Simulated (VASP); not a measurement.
Lu, 2 atoms in the cell. It takes space group P6_3/mmc (No. 194, hexagonal). The conventional cell has a = 3.488 Å, b = 3.488 Å, c = 5.440 Å, α = 90.00°, β = 90.00°, γ = 120.00°. Within 4.4 Å of Lu (site symmetry -6m2) lie 12 Lu at 3.38 to 3.49 Å. 

| Item | Value |
| --- | --- |
| Program | VASP 6.6.1 |
| Task | single point |
| Functional | r2SCAN |
| Dispersion | D3(BJ) |
| Potentials or basis | VASP PAW PBE potentials, release 64 (Lu) |
| Cutoff | 520 eV |
| k mesh | 9 × 9 × 5 |
| Occupations | fermi-dirac, width 0.05 eV |
| Spin | no spin polarisation |
| Dipole correction | no |
| Further INCAR settings | ALGO = Normal; EDIFF = 1e-06; NBANDS = 32 |

Potentials or basis: VASP PAW PBE potentials, release 64 (Lu).

The run is started by

```sh
$ cat potpaw_PBE.64/Lu/POTCAR > POTCAR
$ cp INCAR.step1 INCAR
$ mpirun -np 1 vasp_std > vasp.out
$ cp INCAR.step2 INCAR
$ mpirun -np 1 vasp_std > vasp.out
```

Hardware: 1 thread of Intel(R) Xeon(R) Processor (Emerald Rapids), on a shared host.

Task: Estimate the wall time of this run.

Result: Wall time 4.8 min on 1 thread of Intel(R) Xeon(R) Processor (Emerald Rapids), with other jobs on the host, peak memory 0.23 GiB. Counts: k points 36.
